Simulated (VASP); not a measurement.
# H11C2NO4 in VASP: single point with r2SCAN+D3(BJ)

Aim: the single point of H11C2NO4 with r2SCAN+D3(BJ).

Program: VASP 6.6.1. These are calculated values, not measurements. Logs are shortened: lines on timing, memory, paths and dates and some standing lists are left out, and cuts for length are marked.

## 1. The cell of the first run

The cell holds a disordered packing, 18 atoms: a = 5.915 Å, b = 5.915 Å, c = 5.915 Å, α = 90.00°, β = 90.00°, γ = 90.00°.

## 2. Single point, r2SCAN+D3(BJ)

The input, POSCAR:

```
H11C2NO4
1.0
    5.9154820000      0.0000000000      0.0000000000
    0.0000000000      5.9154820000      0.0000000000
    0.0000000000      0.0000000000      5.9154820000
O H C N
4 11 2 1
Direct
    0.3630304344      0.2643740612      0.2444602147
    0.6639526585      0.9620517821      0.1020035223
    0.2702231196      0.7223249094      0.0619222576
    1.0131549720      0.9509115234      0.7131117971
    0.3087829529      0.4013874102      0.1656162592
    0.2406228267      0.1578062447      0.2677550198
    0.7282753967      0.9977039910     -0.0407067421
    0.5985480135      1.0984734634      0.1576202920
    0.1629453018      0.7680523751     -0.0542812910
    0.3948452552      0.8287067732      0.0496831873
    0.9191305121      0.8737073327      0.5989030142
    1.1539888043      0.9858199214      0.6479945337
    0.6590502684      0.4609091871      0.8722366157
    0.5888615670      0.2736547926      0.6574781227
    0.8498884791      0.4379186683      0.6239390129
    0.6660995672      0.4319174667      0.6866388910
    0.5380964730      0.6270494949      0.6167375710
    0.4567844176      0.7998333864      0.5729879662
```

The input, INCAR.step1:

```
SYSTEM = H11C2NO4
ALGO = Normal
EDIFF = 1E-5
ENCUT = 1100
GGA = PE
GGA_COMPAT = .False.
ISMEAR = -1
LASPH = .True.
LCHARG = .False.
LREAL = Auto
LWAVE = .True.
NBANDS = 39
NELM = 120
PREC = Accurate
SIGMA = 0.02
```

The input, INCAR.step2:

```
SYSTEM = H11C2NO4
ALGO = Normal
EDIFF = 1E-6
ENCUT = 1100
GGA_COMPAT = .False.
ISIF = 2
ISMEAR = -1
ISTART = 1
IVDW = 12
LASPH = .True.
LCHARG = .False.
LMIXTAU = .True.
LREAL = Auto
LWAVE = .False.
METAGGA = R2SCAN
NBANDS = 39
NELM = 120
PREC = Accurate
SIGMA = 0.02
VDW_A1 = 0.49484001
VDW_A2 = 5.73083694
VDW_S6 = 1.0
VDW_S8 = 0.78981345
```

The input, KPOINTS:

```
k-points
0
Gamma
  1 1 1
  0 0 0
```

Potentials or basis: VASP PAW PBE potentials, release 64 (O_h, H_h, C_h, N_h).

The run is started by

```
$ cat potpaw_PBE.64/O_h/POTCAR potpaw_PBE.64/H_h/POTCAR potpaw_PBE.64/C_h/POTCAR potpaw_PBE.64/N_h/POTCAR > POTCAR
$ cp INCAR.step1 INCAR
$ mpirun -np 1 vasp_gam > vasp.out
$ cp INCAR.step2 INCAR
$ mpirun -np 1 vasp_gam > vasp.out
```

OUTCAR:

```text
SYSTEM = H11C2NO4
   EDIFF = 1E-6
   ENCUT = 1100
   ISIF = 2
   ISMEAR = -1
   ISTART = 1
   IVDW = 12
   LASPH = .True.
   LREAL = Auto
   METAGGA = R2SCAN
   NELM = 120
   PREC = Accurate
 IVDW          = 12

 ion  position               nearest neighbor table
   1  0.363  0.264  0.244-   6 0.97   5 0.99
   2  0.664  0.962  0.102-   7 0.95   8 0.95
   3  0.270  0.722  0.062-  10 0.97   9 0.97
   4  0.013  0.951  0.713-  12 0.94  11 0.99
   5  0.309  0.401  0.166-   1 0.99
   6  0.241  0.158  0.268-   1 0.97
   7  0.728  0.998  0.959-   2 0.95
   8  0.599  0.098  0.158-   2 0.95
   9  0.163  0.768  0.946-   3 0.97
  10  0.395  0.829  0.050-   3 0.97
  11  0.919  0.874  0.599-   4 0.99
  12  0.154  0.986  0.648-   4 0.94
  13  0.659  0.461  0.872-  16 1.11
  14  0.589  0.274  0.657-  16 1.06
  15  0.850  0.438  0.624-  16 1.15
  16  0.666  0.432  0.687-  14 1.06  13 1.11  15 1.15  17 1.44
  17  0.538  0.627  0.617-  18 1.16  16 1.44
  18  0.457  0.800  0.573-  17 1.16

  LATTYP: Found a simple cubic cell.
 ALAT       =     5.9154820000

  Lattice vectors:

 A1 = (   5.9154820000,   0.0000000000,   0.0000000000)
 A2 = (   0.0000000000,   5.9154820000,   0.0000000000)
 A3 = (   0.0000000000,   0.0000000000,   5.9154820000)

Analysis of symmetry for initial positions (statically):
=====================================================================
 Subroutine PRICEL returns:
 Original cell was already a primitive cell.

 Routine SETGRP: Setting up the symmetry group for a
 simple cubic supercell.

 Subroutine GETGRP returns: Found  1 space group operations
 (whereof  1 operations were pure point group operations)
 out of a pool of 48 trial point group operations.

The static configuration has the point symmetry C_1 .

Analysis of symmetry for dynamics (positions and initial velocities):
=====================================================================
 Subroutine PRICEL returns:
 Original cell was already a primitive cell.

 Routine SETGRP: Setting up the symmetry group for a
 simple cubic supercell.

 Subroutine GETGRP returns: Found  1 space group operations
 (whereof  1 operations were pure point group operations)
 out of a pool of 48 trial point group operations.

The dynamic configuration has the point symmetry C_1 .

 Subroutine INISYM returns: Found  1 space group operations
 (whereof  1 operations are pure point group operations),
 and found     1 'primitive' translations

----------------------------------------------------------------------------------------

                                     Primitive cell

  volume of cell :     207.0000

  direct lattice vectors                    reciprocal lattice vectors
     5.915482000  0.000000000  0.000000000     0.169047932  0.000000000  0.000000000
     0.000000000  5.915482000  0.000000000     0.000000000  0.169047932  0.000000000
     0.000000000  0.000000000  5.915482000     0.000000000  0.000000000  0.169047932

  length of vectors
     5.915482000  5.915482000  5.915482000     0.169047932  0.169047932  0.169047932

  position of ions in fractional coordinates (direct lattice)
     0.363030434  0.264374061  0.244460215
     0.663952659  0.962051782  0.102003522
     0.270223120  0.722324909  0.061922258
     0.013154972  0.950911523  0.713111797
     0.308782953  0.401387410  0.165616259
     0.240622827  0.157806245  0.267755020
[... 10 lines left out ...]
     0.538096473  0.627049495  0.616737571
     0.456784418  0.799833386  0.572987966

  ion indices of the primitive-cell ions
   primitive index   ion index
                 1           1
                 2           2
                 3           3
                 4           4
                 5           5
                 6           6
[... 10 lines left out ...]
                17          17
                18          18

----------------------------------------------------------------------------------------

 KPOINTS: k-points

Automatic generation of k-mesh.
 Grid dimensions read from file:
 generate k-points for:    1    1    1

 Generating k-lattice:

  Cartesian coordinates                     Fractional coordinates (reciprocal lattice)
     0.169047932  0.000000000  0.000000000     1.000000000  0.000000000  0.000000000
     0.000000000  0.169047932  0.000000000     0.000000000  1.000000000  0.000000000
     0.000000000  0.000000000  0.169047932     0.000000000  0.000000000  1.000000000

  Length of vectors
     0.169047932  0.169047932  0.169047932

  Shift w.r.t. Gamma in fractional coordinates (k-lattice)
     0.000000000  0.000000000  0.000000000

 Subroutine IBZKPT returns following result:
 ===========================================

 Found      1 irreducible k-points:

 Following reciprocal coordinates:
            Coordinates               Weight
  0.000000  0.000000  0.000000      1.000000
   k-points           NKPTS =      1   k-points in BZ     NKDIM =      1   number of bands    NBANDS=     39
   number of dos      NEDOS =    301   number of ions     NIONS =     18
   total plane-waves  NPLWV = 262144
   dimension x,y,z NGX =    64 NGY =   64 NGZ =   64
   dimension x,y,z NGXF=   128 NGYF=  128 NGZF=  128
   ions per type =               4  11   2   1
   NGX,Y,Z   is equivalent  to a cutoff of  17.99, 17.99, 17.99 a.u.
   NGXF,Y,Z  is equivalent  to a cutoff of  35.97, 35.97, 35.97 a.u.
 SYSTEM =  H11C2NO4
   PREC   = accura    normal or accurate (medium, high low for compatibility)
   ISTART =      1    job   : 0-new  1-cont  2-samecut
   ICHARG =      0    charge: 1-file 2-atom 10-const
   ISPIN  =      1    spin polarized calculation?
   LNONCOLLINEAR =      F non collinear calculations
   LSORBIT =      F    spin-orbit coupling
   LASPH  =      T    aspherical Exc in radial PAW
   ENCUT  = 1100.0 eV  80.85 Ry    8.99 a.u.  16.00 16.00 16.00*2*pi/ulx,y,z
   NELM   =    120;   NELMIN=  2; NELMDL=  0     # of ELM steps
   EDIFF  = 0.1E-05   stopping-criterion for ELM
   LREAL  =      T    real-space projection
   EDIFFG = 0.1E-04   stopping-criterion for IOM
   NSW    =      0    number of steps for IOM
   IBRION =     -1    ionic relax: 0-MD 1-quasi-New 2-CG
   NFREE  =      0    steps in history (QN), initial steepest desc. (CG)
   ISIF   =      2    stress and relaxation
   ISYM   =      2    0-nonsym 1-usesym 2-fastsym
   POTIM  = 0.5000    time-step for ionic-motion
   TEBEG  =    0.0;   TEEND  =   0.0 temperature during run
   PSTRESS=    0.0 pullay stress
   NELECT =      48.0000    total number of electrons
   NUPDOWN=      -1.0000    fix difference up-down
   EMIN   =  10.00;   EMAX   =-10.00  energy-range for DOS
   EFERMI =   0.00;   METHOD = LEGACY
   ISMEAR =    -1;   SIGMA  =   0.02  broadening in eV -4-tet -1-fermi 0-gaus
   EFERMI_NEDOS =   21; number of points for ismear=-14 and -15
   IALGO  =     38    algorithm
   IMIX   =      4    mixing-type and parameters
     AMIX     =   0.40;   BMIX     =  1.00
     AMIX_MAG =   1.60;   BMIX_MAG =  1.00
  volume/ion in A,a.u.               =      11.50        77.61
  Fermi-wavevector in a.u.,A,eV,Ry     =   1.005769  1.900629 13.763275  1.011572
  Thomas-Fermi vector in A             =   2.138470
   LORBIT       =      0    0 simple, 1 ext, 2 COOP (PROOUT), +10 PAW based schemes
   METAGGA = R2SCAN    functional components
   LHFCALC =     F    Hartree Fock is set to
   AEXX    =    0.0000 exact exchange contribution
   IVDW    =    12    specifies the selected vdW correction
   LEPSILON=     F    determine dielectric tensor
   LRPA    =     F    only Hartree local field effects (RPA)
 non-spin polarized calculation
  energy-cutoff  :     1100.00
  volume of cell :      207.00
 maximum number of plane-waves:      8536
 NGX is ok and might be reduce to    64

 number of electron      48.0000001 magnetization

 Free energy of the ion-electron system (eV)
  ---------------------------------------------------
  ext. energy  EPLUGINS =         0.00000000
  ---------------------------------------------------
  free energy    TOTEN  =      -102.27735581 eV

  energy without entropy =     -102.27735581  energy(sigma->0) =     -102.27735581

 E-fermi :  -3.0579     XC(G=0):  -6.8105

 val. band max:       -3.6233348340   @ k =   0.0000   0.0000   0.0000
 cond. band min:       1.5832156187   @ k =   0.0000   0.0000   0.0000
 fundamental gap:      5.2065504527
 Fermi energy:        -3.0579161667

 k-point     1 :       0.0000    0.0000    0.0000
  band No.  band energies     occupation
      1     -23.7839      2.00000
      2     -23.4141      2.00000
      3     -22.9960      2.00000
      4     -22.3943      2.00000
      5     -20.7526      2.00000
      6     -16.9792      2.00000
[... 28 lines left out ...]
     35       7.7456      0.00000
     36       8.0592      0.00000
 [bands above 36 left out]

------------------------ aborting loop because EDIFF is reached ----------------------------------------

 Edisp (eV)   -0.32956

 E8    (eV) :    -0.0511

  FORCE on cell =-STRESS in cart. coord.  units (eV):
  Direction    XX          YY          ZZ          XY          YZ          ZX
  --------------------------------------------------------------------------------------
  -------------------------------------------------------------------------------------
  Total      -1.47633    -2.05418     0.02278     0.31031     0.36176    -0.58362
  in kB     -11.42676   -15.89935     0.17635     2.40176     2.80001    -4.51724
  external pressure =       -9.05 kB  Pullay stress =        0.00 kB

 VOLUME and BASIS-vectors are now :
 -----------------------------------------------------------------------------
  energy-cutoff  :     1100.00
  volume of cell :      207.00
      direct lattice vectors                 reciprocal lattice vectors
     5.915482000  0.000000000  0.000000000     0.169047932  0.000000000  0.000000000
     0.000000000  5.915482000  0.000000000     0.000000000  0.169047932  0.000000000
     0.000000000  0.000000000  5.915482000     0.000000000  0.000000000  0.169047932

 POSITION                                       TOTAL-FORCE (eV/Angst)
 -----------------------------------------------------------------------------------
      2.14750      1.56390      1.44610        -0.232077      0.508609     -0.022561
      3.92760      5.69100      0.60340         0.398126     -1.022611      0.113114
      1.59850      4.27290      0.36630        -0.720896     -0.348596     -0.215198
      0.07782      5.62510      4.21840        -2.280029     -0.544556      0.212378
      1.82660      2.37440      0.97970        -0.046030     -0.476411      0.464692
      1.42340      0.93350      1.58390         0.209664      0.453415     -0.330786
[... 10 lines left out ...]
      3.18310      3.70930      3.64830         0.244663      0.593163     -0.818695
      2.70210      4.73140      3.38950         0.158501     -0.649153      0.063782
 -----------------------------------------------------------------------------------
    total drift:                                0.001660     -0.008887     -0.012394

  FREE ENERGIE OF THE ION-ELECTRON SYSTEM (eV)
  ---------------------------------------------------
  free  energy   TOTEN  =      -102.6069207909 eV

  energy  without entropy=     -102.6069207909  energy(sigma->0) =     -102.60692079
```

Run time: 2.4 min. Hardware: 1 thread of Intel Xeon Platinum 8259CL at 2.50GHz (Skylake/Cascade Lake), shared host; peak memory 0.62 GiB.

What came out:

```yaml
Free_energy: -102.6069 eV
Pressure: -0.9 GPa
Largest_force: 2.545 eV/Å
Dispersion_energy_per_atom: -0.018 eV
```

Forces on the atoms (eV/Å):
```
O   -0.232  0.509 -0.023
O    0.398 -1.023  0.113
O   -0.721 -0.349 -0.215
O   -2.280 -0.545  0.212
H   -0.046 -0.476  0.465
H    0.210  0.453 -0.331
H    0.528  0.164 -0.600
H   -0.654  0.813  0.349
H    0.210 -0.058  0.226
H    0.360 -0.146  0.168
H    0.882  0.647  0.488
H    1.186 -0.072 -0.807
H    0.574 -0.467 -0.290
H   -0.554 -1.093 -0.652
H   -1.640 -0.106  0.500
C    1.377  1.805  1.150
C    0.245  0.593 -0.819
N    0.159 -0.649  0.064
```

Stress tensor (GPa, compression positive):
```
-1.14  0.24 -0.45
 0.24 -1.59  0.28
-0.45  0.28  0.02
```

Levels at points of the mesh, in eV from the Fermi level:
```csv
k point,band 21,band 22,band 23,band 24,band 25,band 26,band 27,band 28
"(0.00, 0.00, 0.00)",-1.62,-1.44,-1.00,-0.57,4.64,5.94,6.38,7.77
```

Caveat: the k points lie up to 1.06 Å⁻¹ apart, too coarse for converged energies, forces and pressures; the PAW data sets were made with another functional, which shifts forces and pressure a little.
